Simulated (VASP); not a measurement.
# GeAs2Pt2 (C2/m) in VASP: single point with PBEsol

Aim: the single point of GeAs2Pt2 with PBEsol.

All numbers are computed with VASP 6.6.1; they aren't measurements. Logs are shortened: lines on timing, memory, paths and dates and some standing lists are left out, and cuts for length are marked.

## (1) The cell of the first run

It takes space group C2/m (No. 12, monoclinic). Conventional cell: a = 5.216 Å, b = 9.178 Å, c = 7.437 Å, α = 90.00°, β = 106.82°, γ = 90.00°. Within 3.4 Å of Ge (site symmetry 2) lie 4 Pt at 2.57 to 2.75 Å and 6 As at 2.92 to 3.37 Å and 3 Ge at 2.95 to 3.08 Å. Within 3.4 Å of As (site symmetry m) lie 6 Pt at 2.55 to 3.15 Å and 4 As at 2.67 to 3.00 Å and 2 Ge at 3.32 Å. As (site symmetry m) has 4 Pt at 2.45 to 3.19 Å and 3 As at 2.57 to 3.00 Å and 2 Ge at 2.92 Å within 3.2 Å. Pt (site symmetry 1) has 5 As at 2.45 to 3.19 Å and 2 Ge at 2.57 to 2.75 Å and 3 Pt at 2.85 to 3.05 Å within 3.2 Å.

## (2) Single point, PBEsol

File INCAR:

```
  PREC = Accurate
  ENCUT = 500
  EDIFF = 1E-6
  ISMEAR = -1
  SIGMA = 0.03
  LREAL = F
  LASPH = T
  NELM = 120
  ALGO = Normal
  ISIF = 2
  LWAVE = F
  LCHARG = F
  GGA = PS
  NBANDS = 55
  GGA_COMPAT = F
```

File KPOINTS:

```
regular mesh
0
Gamma
  4 4 4
```

File POSCAR:

```
GeAs2Pt2
1.0
    2.6081089806     -4.5889088608     -0.0124231706
    2.6081089806      4.5889088608     -0.0124231706
   -2.1186557095      0.0000000000      7.1288500792
Ge As Pt
2 4 4
Direct
    0.1608615194      0.8391384806      0.0000000000
    0.8391384806      0.1608615194      0.0000000000
    0.7906338705      0.7906338705      0.5831737065
    0.2093661295      0.2093661295      0.4168262935
    0.4943600127      0.4943600127      0.1715979090
    0.5056399873      0.5056399873      0.8284020910
    0.3500287641     -0.0234389567      0.7066751237
    1.0234389567      0.6499712359      0.2933248763
    0.6499712359      1.0234389567      0.2933248763
   -0.0234389567      0.3500287641      0.7066751237
```

Potentials or basis: VASP PAW PBE potentials, release 64 (Ge_d, As, Pt).

Launch:

```console
> cat potpaw_PBE.64/Ge_d/POTCAR potpaw_PBE.64/As/POTCAR potpaw_PBE.64/Pt/POTCAR > POTCAR
> mpirun -np 1 vasp_std > vasp.out
```

OUTCAR:

```text
PREC = Accurate
   ENCUT = 500
   EDIFF = 1E-6
   ISMEAR = -1
   LREAL = F
   LASPH = T
   NELM = 120
   ISIF = 2
   GGA = PS

 ion  position               nearest neighbor table
   1  0.161  0.839  0.000-   7 2.57   8 2.57   9 2.75  10 2.75
   2  0.839  0.161  0.000-   9 2.57  10 2.57   7 2.75   8 2.75
   3  0.791  0.791  0.583-   7 2.55  10 2.55   6 2.67   4 2.80   8 2.82   9 2.82   7 3.15  10 3.15

   4  0.209  0.209  0.417-   8 2.55   9 2.55   5 2.67   3 2.80   7 2.82  10 2.82   9 3.15   8 3.15

   5  0.494  0.494  0.172-   8 2.45   9 2.45   6 2.57   4 2.67   8 3.19   9 3.19
   6  0.506  0.506  0.828-   7 2.45  10 2.45   5 2.57   3 2.67   7 3.19  10 3.19
   7  0.350  0.977  0.707-   6 2.45   3 2.55   1 2.57   2 2.75   4 2.82  10 2.85  10 2.85   8 3.05
                             3 3.15   6 3.19  10 3.43
   8  0.023  0.650  0.293-   5 2.45   4 2.55   1 2.57   2 2.75   3 2.82   9 2.85   9 2.85   7 3.05
                             4 3.15   5 3.19   9 3.43
   9  0.650  0.023  0.293-   5 2.45   4 2.55   2 2.57   1 2.75   3 2.82   8 2.85   8 2.85  10 3.05
                             4 3.15   5 3.19   8 3.43
  10  0.977  0.350  0.707-   6 2.45   3 2.55   2 2.57   1 2.75   4 2.82   7 2.85   7 2.85   9 3.05
                             3 3.15   6 3.19   7 3.43

  LATTYP: Found a base centered monoclinic cell.
 ALAT       =     5.2162771360
 B/A-ratio  =     1.7594574602
 C/A-ratio  =     1.4257325108
 COS(beta)  =    -0.2894424424

  Lattice vectors:

 A1 = (   2.6081089806,  -4.5889088608,  -0.0124231706)
 A2 = (   2.6081089806,   4.5889088608,  -0.0124231706)
 A3 = (  -2.1186557095,   0.0000000000,   7.1288500792)

Analysis of symmetry for initial positions (statically):
=====================================================================
 Subroutine PRICEL returns:
 Original cell was already a primitive cell.

 Routine SETGRP: Setting up the symmetry group for a
 base centered monoclinic supercell.

 Subroutine GETGRP returns: Found  4 space group operations
 (whereof  4 operations were pure point group operations)
 out of a pool of  4 trial point group operations.

The static configuration has the point symmetry C_2h.

Analysis of symmetry for dynamics (positions and initial velocities):
=====================================================================
 Subroutine PRICEL returns:
 Original cell was already a primitive cell.

 Routine SETGRP: Setting up the symmetry group for a
 base centered monoclinic supercell.

 Subroutine GETGRP returns: Found  4 space group operations
 (whereof  4 operations were pure point group operations)
 out of a pool of  4 trial point group operations.

The dynamic configuration has the point symmetry C_2h.

 Subroutine INISYM returns: Found  4 space group operations
 (whereof  4 operations are pure point group operations),
 and found     1 'primitive' translations

----------------------------------------------------------------------------------------

                                     Primitive cell

  volume of cell :     170.3999

  direct lattice vectors                    reciprocal lattice vectors
     2.608108981 -4.588908861 -0.012423171     0.191981554 -0.108958364  0.057055880
     2.608108981  4.588908861 -0.012423171     0.191981554  0.108958364  0.057055880
    -2.118655710  0.000000000  7.128850079     0.000669118  0.000000000  0.140473936

  length of vectors
     5.278301936  5.278301936  7.437015898     0.228000473  0.228000473  0.140475530

  position of ions in fractional coordinates (direct lattice)
     0.160861519  0.839138481  0.000000000
     0.839138481  0.160861519  0.000000000
     0.790633871  0.790633871  0.583173706
     0.209366129  0.209366129  0.416826294
     0.494360013  0.494360013  0.171597909
     0.505639987  0.505639987  0.828402091
     0.350028764  0.976561043  0.706675124
     0.023438957  0.649971236  0.293324876
     0.649971236  0.023438957  0.293324876
     0.976561043  0.350028764  0.706675124

  ion indices of the primitive-cell ions
   primitive index   ion index
                 1           1
                 2           2
                 3           3
                 4           4
                 5           5
                 6           6
                 7           7
                 8           8
                 9           9
                10          10

----------------------------------------------------------------------------------------

 KPOINTS: regular mesh

Automatic generation of k-mesh.
 Grid dimensions read from file:
 generate k-points for:    4    4    4

 Generating k-lattice:

  Cartesian coordinates                     Fractional coordinates (reciprocal lattice)
     0.047995388 -0.027239591  0.014263970     0.250000000  0.000000000 -0.000000000
     0.047995388  0.027239591  0.014263970     0.000000000  0.250000000 -0.000000000
     0.000167279  0.000000000  0.035118484     0.000000000  0.000000000  0.250000000

  Length of vectors
     0.057000118  0.057000118  0.035118882

  Shift w.r.t. Gamma in fractional coordinates (k-lattice)
     0.000000000  0.000000000  0.000000000

 Subroutine IBZKPT returns following result:
 ===========================================

 Found     24 irreducible k-points:

 Following reciprocal coordinates:
            Coordinates               Weight
  0.000000  0.000000  0.000000      1.000000
  0.250000  0.000000  0.000000      4.000000
  0.500000  0.000000  0.000000      2.000000
  0.250000  0.250000  0.000000      2.000000
  0.500000  0.250000  0.000000      4.000000
 -0.250000  0.250000  0.000000      2.000000
[... 16 lines left out ...]
 -0.250000  0.250000  0.500000      2.000000
  0.500000  0.500000  0.500000      1.000000
   k-points           NKPTS =     24   k-points in BZ     NKDIM =     24   number of bands    NBANDS=     55
   number of dos      NEDOS =    301   number of ions     NIONS =     10
   total plane-waves  NPLWV =  86400
   dimension x,y,z NGX =    40 NGY =   40 NGZ =   54
   dimension x,y,z NGXF=    80 NGYF=   80 NGZF=  108
   ions per type =               2   4   4
   NGX,Y,Z   is equivalent  to a cutoff of  12.60, 12.60, 12.07 a.u.
   NGXF,Y,Z  is equivalent  to a cutoff of  25.20, 25.20, 24.14 a.u.
 SYSTEM =  unknown system
   PREC   = accura    normal or accurate (medium, high low for compatibility)
   ISTART =      0    job   : 0-new  1-cont  2-samecut
   ICHARG =      2    charge: 1-file 2-atom 10-const
   ISPIN  =      1    spin polarized calculation?
   LNONCOLLINEAR =      F non collinear calculations
   LSORBIT =      F    spin-orbit coupling
   LASPH  =      T    aspherical Exc in radial PAW
   ENCUT  =  500.0 eV  36.75 Ry    6.06 a.u.   9.62  9.62 13.56*2*pi/ulx,y,z
   NELM   =    120;   NELMIN=  2; NELMDL= -5     # of ELM steps
   EDIFF  = 0.1E-05   stopping-criterion for ELM
   LREAL  =      F    real-space projection
   EDIFFG = 0.1E-04   stopping-criterion for IOM
   NSW    =      0    number of steps for IOM
   IBRION =     -1    ionic relax: 0-MD 1-quasi-New 2-CG
   NFREE  =      0    steps in history (QN), initial steepest desc. (CG)
   ISIF   =      2    stress and relaxation
   ISYM   =      2    0-nonsym 1-usesym 2-fastsym
   POTIM  = 0.5000    time-step for ionic-motion
   TEBEG  =    0.0;   TEEND  =   0.0 temperature during run
   PSTRESS=    0.0 pullay stress
   NELECT =      88.0000    total number of electrons
   NUPDOWN=      -1.0000    fix difference up-down
   EMIN   =  10.00;   EMAX   =-10.00  energy-range for DOS
   EFERMI =   0.00;   METHOD = LEGACY
   ISMEAR =    -1;   SIGMA  =   0.03  broadening in eV -4-tet -1-fermi 0-gaus
   EFERMI_NEDOS =   21; number of points for ismear=-14 and -15
   IALGO  =     38    algorithm
   IMIX   =      4    mixing-type and parameters
     AMIX     =   0.40;   BMIX     =  1.00
     AMIX_MAG =   1.60;   BMIX_MAG =  1.00
  volume/ion in A,a.u.               =      17.04       114.99
  Fermi-wavevector in a.u.,A,eV,Ry     =   1.313447  2.482055 23.471999  1.725143
  Thomas-Fermi vector in A             =   2.443769
   LORBIT       =      0    0 simple, 1 ext, 2 COOP (PROOUT), +10 PAW based schemes
   GGA     = PS    functional components
   LHFCALC =     F    Hartree Fock is set to
   AEXX    =    0.0000 exact exchange contribution
   IVDW    =     0    specifies the selected vdW correction
   LEPSILON=     F    determine dielectric tensor
   LRPA    =     F    only Hartree local field effects (RPA)
 non-spin polarized calculation
  energy-cutoff  :      500.00
  volume of cell :      170.40
 maximum number of plane-waves:      4360
 NGX is ok and might be reduce to    40
   NGX = 19   NGY = 19   NGZ = 27

 number of electron      88.0000014 magnetization

 Free energy of the ion-electron system (eV)
  ---------------------------------------------------
  ext. energy  EPLUGINS =         0.00000000
  ---------------------------------------------------
  free energy    TOTEN  =       -58.95180032 eV

  energy without entropy =      -58.94648467  energy(sigma->0) =      -58.94914250

 E-fermi :   8.5583     XC(G=0): -12.0106

 val. band max:        8.4679945389   @ k =   0.5000   0.0000   0.2500
 cond. band min:       8.5782911321   @ k =   0.5000   0.5000   0.0000
 fundamental gap:      0.1102965932
 Fermi energy:         8.5582544755

 k-point     1 :       0.0000    0.0000    0.0000
  band No.  band energies     occupation
      1     -16.3796      2.00000
      2     -16.3766      2.00000
      3     -16.3664      2.00000
      4     -16.3560      2.00000
      5     -16.3209      2.00000
      6     -16.3172      2.00000
[... 47 lines left out ...]
     54      12.4869      0.00000
     55      12.8085      0.00000

 k-point     2 :       0.2500    0.0000    0.0000
  band No.  band energies     occupation
      1     -16.3855      2.00000
      2     -16.3815      2.00000
      3     -16.3642      2.00000
      4     -16.3516      2.00000
      5     -16.3242      2.00000
      6     -16.3170      2.00000
[... 47 lines left out ...]
     54      12.4569      0.00000
     55      12.8538      0.00000

 k-point     3 :       0.5000    0.0000    0.0000
  band No.  band energies     occupation
      1     -16.3900      2.00000
      2     -16.3853      2.00000
      3     -16.3628      2.00000
      4     -16.3491      2.00000
      5     -16.3215      2.00000
      6     -16.3205      2.00000
[... 1152 lines left out ...]
 k-point    23 :      -0.2500    0.2500    0.5000
  band No.  band energies     occupation
      1     -16.3885      2.00000
      2     -16.3884      2.00000
      3     -16.3546      2.00000
      4     -16.3480      2.00000
      5     -16.3237      2.00000
      6     -16.3199      2.00000
[... 47 lines left out ...]
     54      12.4354      0.00000
     55      12.8594      0.00000

 k-point    24 :       0.5000    0.5000    0.5000
  band No.  band energies     occupation
      1     -16.3952      2.00000
      2     -16.3947      2.00000
      3     -16.3472      2.00000
      4     -16.3423      2.00000
      5     -16.3269      2.00000
      6     -16.3234      2.00000
[... 47 lines left out ...]
     54      12.4817      0.00000
     55      12.8771      0.00000

------------------------ aborting loop because EDIFF is reached ----------------------------------------

  FORCE on cell =-STRESS in cart. coord.  units (eV):
  Direction    XX          YY          ZZ          XY          YZ          ZX
  --------------------------------------------------------------------------------------
  -------------------------------------------------------------------------------------
  Total        0.2022649      0.1953938      0.1599919      0.0000000      0.0000000     -0.0017835
  in kB        1.9017861      1.8371809      1.5043166      0.0000000      0.0000000     -0.0167693
  external PRESSURE =       1.7477612 kB  Pullay stress =       0.0000000 kB

 VOLUME and BASIS-vectors are now :
 -----------------------------------------------------------------------------
  energy-cutoff  :      500.00
  volume of cell :      170.40
      direct lattice vectors                 reciprocal lattice vectors
     2.608108981 -4.588908861 -0.012423171     0.191981554 -0.108958364  0.057055880
     2.608108981  4.588908861 -0.012423171     0.191981554  0.108958364  0.057055880
    -2.118655710  0.000000000  7.128850079     0.000669118  0.000000000  0.140473936

 POSITION                                       TOTAL-FORCE (eV/Angst)
 -----------------------------------------------------------------------------------
      2.60811      3.11255     -0.01242        -0.000000     -0.001080     -0.000000
      2.60811     -3.11255     -0.01242        -0.000000      0.001080     -0.000000
      2.88857      0.00000      4.13771        -0.020755      0.000000     -0.004853
      0.20899      0.00000      2.96629         0.020755      0.000000      0.004853
      2.21513      0.00000      1.21101        -0.017543      0.000000      0.005579
      0.88243      0.00000      5.89299         0.017543      0.000000     -0.005579
      1.96269      2.87510      5.02130        -0.004629     -0.031853     -0.000856
      1.13487      2.87510      2.08270         0.004629     -0.031853      0.000856
      1.13487     -2.87510      2.08270         0.004629      0.031853      0.000856
      1.96269     -2.87510      5.02130        -0.004629      0.031853     -0.000856
 -----------------------------------------------------------------------------------
    total drift:                               -0.000000     -0.000000      0.000000

  FREE ENERGIE OF THE ION-ELECTRON SYSTEM (eV)
  ---------------------------------------------------
  free  energy   TOTEN  =       -58.9518003183 eV

  energy  without entropy=      -58.9464846730  energy(sigma->0) =      -58.94914250
```

Wall time 3.3 min (1 thread of AMD EPYC 7R13 (Zen 3), shared host); peak memory 0.36 GiB.

What came out:

| Quantity | Value |
| --- | --- |
| Free energy | -58.9518 eV |
| Pressure | 0.2 GPa |
| Largest force | 0.032 eV/Å |
| Band gap on the k mesh | zero (bands 44 and 45 overlap by 0.89 eV) |

Forces in eV/Å, atoms in the order of the input:
```
Ge   0.000 -0.001  0.000
Ge   0.000  0.001  0.000
As  -0.021  0.000 -0.005
As   0.021  0.000  0.005
As  -0.018  0.000  0.006
As   0.018  0.000 -0.006
Pt  -0.005 -0.032 -0.001
Pt   0.005 -0.032  0.001
Pt   0.005  0.032  0.001
Pt  -0.005  0.032 -0.001
```

Levels at points of the mesh, in eV from the Fermi level:
| k point | band 42 | band 43 | band 44 | band 45 | band 46 | band 47 |
| --- | --- | --- | --- | --- | --- | --- |
| (0.00, 0.00, 0.00) | -1.16 | -0.95 | -0.53 | -0.22 | 0.18 | 0.37 |
| (0.50, 0.00, 0.00) | -1.29 | -1.11 | 0.15 | 0.60 | 0.97 | 1.19 |
| (0.50, 0.50, 0.00) | -0.85 | -0.68 | 0.02 | 0.46 | 1.12 | 1.35 |
| (0.00, 0.00, 0.50) | -1.13 | -1.09 | -0.92 | -0.28 | -0.27 | 0.27 |
| (0.50, 0.00, 0.50) | -1.11 | -0.49 | 0.40 | 0.80 | 0.82 | 0.97 |
| (0.50, 0.50, 0.50) | -1.52 | -1.39 | 0.40 | 0.71 | 1.84 | 1.89 |

Caveat: the PAW data sets were made with another functional, which shifts forces and pressure a little; spin-orbit coupling is left out, which moves the levels of the heavy elements.

The gap in the log of VASP goes by the Fermi energy; the results here count the filled bands.